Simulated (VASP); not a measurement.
The system is CsMg3.

```
CELL_PARAMETERS angstrom
4.60981 0.00000 0.00000
0.00000 4.60981 0.00000
0.00000 0.00000 4.56243
ATOMIC_POSITIONS crystal
Cs 0.00000 0.00000 0.00000
Mg 0.00000 0.50000 0.50000
Mg 0.50000 0.00000 0.50000
Mg 0.50000 0.50000 0.00000
```

- Program: VASP 6.6.1
- Task: relaxation of cell and atoms
- Functional: PBE
- Potentials or basis: VASP PAW PBE potentials, release 64 (Cs_sv, Mg_sv)
- Cutoff: 840 eV
- k mesh: 4 × 4 × 4
- Occupations: gaussian, width 0.1 eV
- Spin: no spin polarisation

At the start: pressure 12.9 GPa; volume 24.24 Å³/atom.

How do energy, volume and symmetry change on relaxing?

Over 5 steps the energy falls by 354.4 meV/atom and the volume is 37.64 Å³/atom (+55.3 %); space group Pm-3m (No. 221, to 0.1 Å) before and after.

The path:
| step | energy change (eV) | largest force (eV/Å) | pressure (GPa) | volume (Å³) |
| --- | --- | --- | --- | --- |
| 1 | 0.0000 | 0.0000 | 12.92 | 96.95 |
| 2 | -1.2610 | 0.0000 | 2.63 | 127.04 |
| 3 | -1.3917 | 0.0000 | 0.91 | 139.33 |
| 4 | -1.3599 | 0.0000 | -1.00 | 166.26 |
| 5 | -1.4175 | 0.0000 | -0.10 | 150.56 |

Final structure:
```cif
data_structure
_symmetry_space_group_name_H-M 'P 1'
_symmetry_Int_Tables_number 1
_cell_length_a 5.3469
_cell_length_b 5.3469
_cell_length_c 5.2663
_cell_angle_alpha 90.000
_cell_angle_beta 90.000
_cell_angle_gamma 90.000
_cell_volume 150.56
loop_
_atom_site_label
_atom_site_type_symbol
_atom_site_fract_x
_atom_site_fract_y
_atom_site_fract_z
_atom_site_occupancy
Cs1 Cs 0.00000 0.00000 0.00000 1
Mg1 Mg 0.00000 0.50000 0.50000 1
Mg2 Mg 0.50000 0.00000 0.50000 1
Mg3 Mg 0.50000 0.50000 0.00000 1
```

Caveat: the volume moved by over 15 % at a fixed basis, so the end points are rough.

Run time: the PBE cell relaxation behind this (4 atoms in its input) took 8.7 min (wall time) on one MPI rank of Intel Xeon Platinum 8259CL (Skylake/Cascade Lake). Command: `mpirun -np 1 vasp_std > vasp.out`. The host was shared with other jobs, which can slow a run.
